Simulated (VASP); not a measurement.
# Co (P-3m1) in VASP: single point with LDA

Aim: the single point of Co with LDA.

Program: VASP 6.6.1. These are calculated values, not measurements. Logs are shortened: lines on timing, memory, paths and dates and some standing lists are left out, and cuts for length are marked.

## (1) The cell of the first run

It takes space group P-3m1 (No. 164, trigonal). Conventional cell: a = 2.368 Å, b = 2.368 Å, c = 3.820 Å, α = 90.00°, β = 90.00°, γ = 120.00°. Within 3.0 Å of Co (site symmetry 3m) lie 12 Co at 2.25 to 2.44 Å.

## (2) Single point, LDA, collinear spin, ferromagnetic start (atoms displaced along a vibrational mode, the cell strained)

File INCAR:

```
SYSTEM = Co
PREC = Accurate
ENCUT = 520
EDIFF = 1E-7
ISMEAR = 0
SIGMA = 0.15
LREAL = .FALSE.
LASPH = .TRUE.
NELM = 150
ALGO = Normal
ISIF = 2
LWAVE = .FALSE.
LCHARG = .TRUE.
ISPIN = 2
MAGMOM = 1.72 1.72
LORBIT = 11
LMAXMIX = 4
GGA = CA
LELF = .TRUE.
LVHAR = .TRUE.
NBANDS = 20
```

File KPOINTS:

```
regular mesh
0
G
  21 21 12
  0 0 0
```

File POSCAR:

```
Co
1.0
    2.3680406896      0.0000000000      0.0000000000
   -1.1840203448      2.0507833944      0.0000000000
    0.0000000000      0.0000000000      3.8198077364
Co
2
Direct
    0.6666666667      0.3333333333      0.2346850931
    0.3333333333      0.6666666667      0.7653149069
```

Potentials or basis: VASP PAW LDA potentials, release 64 (Co).

On the command line:

```bash
cat potpaw_LDA.64/Co/POTCAR > POTCAR
mpirun -np 1 vasp_std > vasp.out
```

OUTCAR:

```text
SYSTEM = Co
   PREC = Accurate
   ENCUT = 520
   EDIFF = 1E-7
   ISMEAR = 0
   LREAL = .FALSE.
   LASPH = .TRUE.
   NELM = 150
   ISIF = 2
   ISPIN = 2
   LORBIT = 11
   GGA = CA

 ion  position               nearest neighbor table
   1  0.667  0.333  0.235-   2 2.25   2 2.25   2 2.25   2 2.44   2 2.44   2 2.44
   2  0.333  0.667  0.765-   1 2.25   1 2.25   1 2.25   1 2.44   1 2.44   1 2.44

  LATTYP: Found a hexagonal cell.
 ALAT       =     2.3680406896
 C/A-ratio  =     1.6130667658

  Lattice vectors:

 A1 = (   2.3680406896,   0.0000000000,   0.0000000000)
 A2 = (  -1.1840203448,   2.0507833944,   0.0000000000)
 A3 = (   0.0000000000,   0.0000000000,   3.8198077364)

Analysis of symmetry for initial positions (statically):
=====================================================================
 Subroutine PRICEL returns:
 Original cell was already a primitive cell.

 Routine SETGRP: Setting up the symmetry group for a
 hexagonal supercell.

 Subroutine GETGRP returns: Found 12 space group operations
 (whereof 12 operations were pure point group operations)
 out of a pool of 24 trial point group operations.

The static configuration has the point symmetry D_3d.

Analysis of symmetry for dynamics (positions and initial velocities):
=====================================================================
 Subroutine PRICEL returns:
 Original cell was already a primitive cell.

 Routine SETGRP: Setting up the symmetry group for a
 hexagonal supercell.

 Subroutine GETGRP returns: Found 12 space group operations
 (whereof 12 operations were pure point group operations)
 out of a pool of 24 trial point group operations.

The dynamic configuration has the point symmetry D_3d.

Analysis of structural, dynamic, and magnetic symmetry:
=====================================================================
 Subroutine PRICEL returns:
 Original cell was already a primitive cell.

 Routine SETGRP: Setting up the symmetry group for a
 hexagonal supercell.

 Subroutine GETGRP returns: Found 12 space group operations
 (whereof 12 operations were pure point group operations)
 out of a pool of 24 trial point group operations.

The overall configuration has the point symmetry D_3d.

 Subroutine INISYM returns: Found 12 space group operations
 (whereof 12 operations are pure point group operations),
 and found     1 'primitive' translations

----------------------------------------------------------------------------------------

                                     Primitive cell
[... 114 lines left out ...]
  Thomas-Fermi vector in A             =   2.714636
   LORBIT       =     11    0 simple, 1 ext, 2 COOP (PROOUT), +10 PAW based schemes
   GGA     = CA    functional components
   LHFCALC =     F    Hartree Fock is set to
   AEXX    =    0.0000 exact exchange contribution
   IVDW    =     0    specifies the selected vdW correction
   LEPSILON=     F    determine dielectric tensor
   LRPA    =     F    only Hartree local field effects (RPA)
 spin polarized calculation
 Gauss-broadening in eV      SIGMA  =   0.15
  energy-cutoff  :      520.00
  volume of cell :       18.55
 maximum number of plane-waves:       527
 NGX is ok and might be reduce to    18

 number of electron      18.0000013 magnetization       2.7099507

 Free energy of the ion-electron system (eV)
  ---------------------------------------------------
  ext. energy  EPLUGINS =         0.00000000
  ---------------------------------------------------
  free energy    TOTEN  =       -16.07159449 eV

  energy without entropy =      -16.04005054  energy(sigma->0) =      -16.05582252

 E-fermi :  12.3645     XC(G=0): -14.6733

 val. band max:       12.3639859520   @ k =   0.1429   0.1429   0.5000
 cond. band min:      12.3669351859   @ k =  -0.0952   0.2857   0.1667
 fundamental gap:      0.0029492338
 Fermi energy:        12.3644750599

 spin component 1

 k-point     1 :       0.0000    0.0000    0.0000
  band No.  band energies     occupation
      1       2.5042      1.00000
      2       6.4372      1.00000
      3       9.6169      1.00000
      4       9.6169      1.00000
      5       9.6518      1.00000
      6       9.9699      1.00000
[... 541 lines left out ...]
     19      40.0013      0.00000
     20      41.7512      0.00000

 [... further k-points ...]

 spin component 2

 k-point     1 :       0.0000    0.0000    0.0000
  band No.  band energies     occupation
      1       2.6931      1.00000
      2       7.2294      1.00000
      3      10.8605      1.00000
      4      10.8605      1.00000
      5      10.8663      1.00000
      6      11.2345      1.00000
[... 541 lines left out ...]
     19      40.3360      0.00000
     20      42.2178      0.00000

 [... further k-points ...]

------------------------ aborting loop because EDIFF is reached ----------------------------------------

  FORCE on cell =-STRESS in cart. coord.  units (eV):
  Direction    XX          YY          ZZ          XY          YZ          ZX
  --------------------------------------------------------------------------------------
  -------------------------------------------------------------------------------------
  Total        2.8431343      2.8431343      3.1549852      0.0000000      0.0000000      0.0000000
  in kB      245.5599336    245.5599336    272.4943205      0.0000000      0.0000000      0.0000000
  external PRESSURE =     254.5380626 kB  Pullay stress =       0.0000000 kB

 VOLUME and BASIS-vectors are now :
 -----------------------------------------------------------------------------
  energy-cutoff  :      520.00
  volume of cell :       18.55
      direct lattice vectors                 reciprocal lattice vectors
     2.368040690  0.000000000  0.000000000     0.422290041  0.243809269  0.000000000
    -1.184020345  2.050783394  0.000000000     0.000000000  0.487618538  0.000000000
     0.000000000  0.000000000  3.819807736     0.000000000  0.000000000  0.261793281

 POSITION                                       TOTAL-FORCE (eV/Angst)
 -----------------------------------------------------------------------------------
      1.18402      0.68359      0.89645        -0.000000     -0.000000      1.744745
     -0.00000      1.36719      2.92336         0.000000      0.000000     -1.744745
 -----------------------------------------------------------------------------------
    total drift:                                0.000000     -0.000000      0.000000

  FREE ENERGIE OF THE ION-ELECTRON SYSTEM (eV)
  ---------------------------------------------------
  free  energy   TOTEN  =       -16.0715944903 eV

  energy  without entropy=      -16.0400505435  energy(sigma->0) =      -16.05582252

 total charge

# of ion       s       p       d       tot
------------------------------------------
    1        0.564   0.674   7.417   8.655
    2        0.564   0.674   7.417   8.655
--------------------------------------------------
tot          1.129   1.347  14.833  17.309

 magnetization (x)

# of ion       s       p       d       tot
------------------------------------------
    1       -0.012  -0.036   1.386   1.337
    2       -0.012  -0.036   1.386   1.337
--------------------------------------------------
tot         -0.025  -0.071   2.771   2.675
```

Wall time 2.7 min (1 thread of Intel Xeon 6975P-C (Granite Rapids), shared host); peak memory 0.35 GiB.

Results:

| Quantity | Value |
| --- | --- |
| Free energy | -16.0716 eV |
| Pressure | 25.5 GPa |
| Largest force | 1.745 eV/Å |
| Net moment | 2.71 μB per cell |
| Site moments | Co +1.34 μB |
| Valence electrons inside the program's atomic spheres | Co 8.65 |

Forces on the atoms (eV/Å):
```
Co   0.000  0.000  1.745
Co   0.000  0.000 -1.745
```

Caveat: the cell differs from its parent crystal (atoms displaced along a vibrational mode, the cell strained); the cell stands under pressure; forces of over 1 eV/Å act on the atoms, so gaps and moduli don't describe the material at rest.
